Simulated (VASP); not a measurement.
Here is a VASP 6.6.1 calculation.

File INCAR:

```
PREC = Accurate
ENCUT = 600
EDIFF = 1E-7
ISMEAR = 0
SIGMA = 0.1
LREAL = False
LASPH = True
NELM = 100
ALGO = Fast
ISIF = 3
LWAVE = False
LCHARG = False
GGA = PE
IBRION = 2
NSW = 100
EDIFFG = -0.01
```

Contents of KPOINTS:

```
regular mesh
0
Gamma
  8 8 6
```

POSCAR

```
Al4O
1.0
    4.5929125136     -2.7847352432      0.0000000000
    4.5929125136      2.7847352432      0.0000000000
   -1.5878006033      0.0000000000      8.0937368467
Al O
8 2
Direct
    0.4641786017      0.9558032991      0.6777917887
    0.5399345795      0.0656899880      0.3786731056
    0.9558032991      0.4641786017      0.6777917887
    0.0656899880      0.5399345795      0.3786731056
    0.4555950416      0.4555950416      0.6745645318
    0.5644131860      0.5644131860      0.3879512249
    0.9798054023      0.9798054023      0.7982160681
    0.0586430005      0.0586430005      0.2189230492
    0.0291451798      0.0291451798      0.0093113315
    0.8862903246      0.8862903246      0.2978872223
```

Potentials or basis: VASP PAW PBE potentials, release 64 (Al, O).

The run is started by

```console
$ cat potpaw_PBE.64/Al/POTCAR potpaw_PBE.64/O/POTCAR > POTCAR
$ mpirun -np 1 vasp_std > vasp.out
```

Problem. Predict the space group after relaxing (to 0.1 Å).

Solution. Cm (No. 8).

Problem. What does it give for the relaxed volume?

Solution. 20.67 Å³/atom.

Problem. Predict the relaxed cell.

Solution. a = 5.379 Å, b = 5.379 Å, c = 8.258 Å, α = 99.80°, β = 99.80°, γ = 61.95°.

Problem. Estimate the band gap on the k mesh.

Solution. Zero (bands 18 and 19 overlap by 1.07 eV).

The path:
```csv
step,energy change (eV),largest force (eV/Å),pressure (GPa),volume (Å³)
1,0.0000,0.0813,0.02,207.04
2,-0.0017,0.0618,-0.06,207.13
3,-0.0019,0.0955,-0.09,207.17
4,-0.0029,0.0593,-0.01,206.92
5,-0.0029,0.0582,0.01,206.86
6,-0.0033,0.0344,-0.01,206.81
7,-0.0033,0.0464,-0.02,206.78
8,-0.0035,0.0550,0.00,206.68
9,-0.0035,0.0356,-0.01,206.70
10,-0.0035,0.0287,0.02,206.62
11,-0.0036,0.0157,0.01,206.64
12,-0.0036,0.0145,0.00,206.66
13,-0.0037,0.0074,-0.02,206.69
```

Cost: the PBE cell relaxation behind this (10 atoms in its input) took 2 h of wall time on one MPI rank of virtual AMD Turin. The host was shared with other jobs.
